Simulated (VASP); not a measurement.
Crystal: Cr.

```
CELL_PARAMETERS angstrom
1.14705 -2.46703 0.00000
1.14705 2.46703 0.00000
0.00000 0.00000 4.06431
ATOMIC_POSITIONS crystal
Cr 0.87053 0.12947 0.75000
Cr 0.12947 0.87053 0.25000
```

Program: VASP 6.6.1. Alike in all runs: task single point; level PBEsol; potentials or basis VASP PAW PBE potentials, release 64 (Cr_sv); spin collinear, ferromagnetic start; cell as given; k mesh 11 × 11 × 6; cutoff (eV) 700; smearing fermi-dirac 0.05 eV.

Order these runs on this cell by their pressure, lowest first.
A. fixed moment (μB) 1.5
B. fixed moment (μB) 3.0
C. fixed moment (μB) 6.0

A (0.7 GPa), B (11.5 GPa), C (53.3 GPa).

Caveats: the PAW data sets were made with another functional, which shifts forces and pressure a little; the total moment is fixed, so each spin has its own Fermi level and the state may be an excited one; the stress differs along the axes, from -8 to 7 GPa (at least some runs); the stress differs along the axes, from 28 to 84 GPa (at least some runs); the stress differs along the axes, from -8 to 28 GPa (at least some runs).

Timing: 3 timed runs behind this (PBEsol single point; inputs of 2 atoms) took 3.4 min of wall time each, on one MPI rank of various AMD EPYC and Intel Xeon processors. Launch command: `mpirun -np 1 vasp_std > vasp.out`. The hosts were shared, so the times are rough.
